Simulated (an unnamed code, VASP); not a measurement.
Ir: VASP beside the unnamed code

The input POSCAR:

```
Ir
1.0
    0.0000000000      1.9197000000      1.9197000000
    1.9197000000      0.0000000000      1.9197000000
    1.9197000000      1.9197000000      0.0000000000
Ir
1
Direct
    0.0000000000      0.0000000000      0.0000000000
```

The input INCAR.step1:

```
SYSTEM = Ir
  PREC = Accurate
  ENCUT = 440
  ISMEAR = -1
  SIGMA = 0.05
  LREAL = .FALSE.
  LASPH = .TRUE.
  NELM = 120
  NBANDS = 10
  GGA = PE
  ALGO = Normal
  EDIFF = 1E-5
  LWAVE = .TRUE.
  LCHARG = .FALSE.
  GGA_COMPAT = .FALSE.
```

Contents of INCAR.step2:

```
SYSTEM = Ir
  PREC = Accurate
  ENCUT = 440
  EDIFF = 1E-8
  ISMEAR = -1
  SIGMA = 0.05
  LREAL = .FALSE.
  LASPH = .TRUE.
  NELM = 120
  ALGO = Normal
  ISIF = 2
  LWAVE = .FALSE.
  LCHARG = .FALSE.
  METAGGA = R2SCAN
  LMIXTAU = .TRUE.
  LEFG = .TRUE.
  NBANDS = 10
  ISTART = 1
  GGA_COMPAT = .FALSE.
```

The input KPOINTS:

```
regular mesh
0
G
  15 15 15
  0 0 0
```

Input for the unnamed code:

```yaml
crystal:
  lattice:
    - [0.0, 1.9197, 1.9197]
    - [1.9197, 0.0, 1.9197]
    - [1.9197, 1.9197, 0.0]
  atoms:
    - { symbol: Ir, position: [0.0, 0.0, 0.0] }
kpoints:
  mp_grid: { grid: [15, 15, 15] }
  band_path:
    path:
      - [0.0, 0.0, 0.0]
      - [0.5, 0.0, 0.5]
      - [0.625, 0.25, 0.625]
      - [0.375, 0.375, 0.75]
      - [0.0, 0.0, 0.0]
      - [0.5, 0.5, 0.5]
      - [0.5, 0.25, 0.75]
      - [0.5, 0.0, 0.5]
    npoints: 5
scf:
  occupations: { method: fermi_dirac, width: 0.05 }
hamiltonian:
  xc: r2scan
  pseudopotentials: { kind: paw }
output:
  forces: true
  stress: true
  eigenvalues: true
  efg: { contact_densities: true }
```

Alike in both runs: task electric field gradients; functional r2SCAN; k mesh 15 × 15 × 15; occupations fermi-dirac, width 0.05 eV; no spin polarisation.

|  | VASP | unnamed code |
| --- | --- | --- |
| version | VASP 6.6.1 | unnamed code |
| potentials or method | VASP PAW PBE potentials, release 64 (Ir) | PAW with the unnamed code's default frozen-core files, scalar-relativistic |
| plane-wave cutoff (eV) | 440 | 500 |
| valence electrons in the cell | 9 | 17 |

```tsv
	VASP	unnamed code	unnamed code less VASP
pressure (GPa)	3.9	1.3	-2.53
```

VASP's potentials were made for PBE, not for r2SCAN. VASP's potentials hold 9 valence electrons a cell and the unnamed code's 17, so a difference there can come from the potentials and not from the codes.

Neither program's run includes spin-orbit coupling.

Time and hardware:

|  | VASP | unnamed code |
| --- | --- | --- |
| wall time | not given | 3.8 s |
| run on | 1 core | 1 thread |
| processor | Intel Xeon 8259CL | Intel Xeon Platinum 8559C (Emerald Rapids) |
| launch command | `mpirun -np 1 vasp_std > vasp.out` | `dft run input.yaml --threads 1 --pin off --max-ram 2048MiB --backend cpu --events-out ev --progress --plain --runs-dir out` |

Each time is that of a single run on a shared host, so it is rough. A run may also have computed things that aren't shown. The unnamed code was a development build. These times show the scale of the cost.
